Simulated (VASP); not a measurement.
Set up this calculation in VASP 6.6.1, as the native input.

```
Task                   : single point
Functional             : LDA
Potentials or basis    : VASP PAW LDA potentials, release 64 (Pb_d, O)
Cutoff                 : 600 eV
k mesh                 : 6 × 6 × 6
Occupations            : fermi-dirac, width 0.05 eV
Spin                   : no spin polarisation
Dipole correction      : no
Further INCAR settings : ALGO = Normal; EDIFF = 1e-06; NBANDS = 20
```

The structure of PbO2 lies in POSCAR:

```
PbO2
1.0
    0.0000000000      2.5920499391      2.5920499391
    2.5920499391      0.0000000000      2.5920499391
    2.5920499391      2.5920499391      0.0000000000
Pb O
1 2
Direct
    0.0000000000      0.0000000000      0.0000000000
    0.2500000000      0.2500000000      0.2500000000
    0.7500000000      0.7500000000      0.7500000000
```

One way to write it, as run:

INCAR

```
SYSTEM = PbO2
ALGO = Normal
EDIFF = 1E-6
ENCUT = 600
GGA_COMPAT = .FALSE.
ISIF = 2
ISMEAR = -1
LASPH = .TRUE.
LCHARG = .FALSE.
LREAL = .FALSE.
LWAVE = .FALSE.
NBANDS = 20
NELM = 120
PREC = Accurate
SIGMA = 0.05
```

KPOINTS

```
k-points
0
G
  6 6 6
  0 0 0
```

Potentials or basis: VASP PAW LDA potentials, release 64 (Pb_d, O).

Launch:

```bash
$ cat potpaw_LDA.64/Pb_d/POTCAR potpaw_LDA.64/O/POTCAR > POTCAR
$ mpirun -np 1 vasp_std > vasp.out
```

Results of the run:

```yaml
Pressure: 10.5 GPa
Band_gap_on_the_k_mesh: zero (bands 13 and 14 overlap by 1.50 eV)
```

Caveat: the cell stands under pressure; spin-orbit coupling is left out, which moves the levels of the heavy elements.

It took 20 s on 1 thread of Intel Xeon 8481C, on a shared host, peak memory 0.15 GiB.
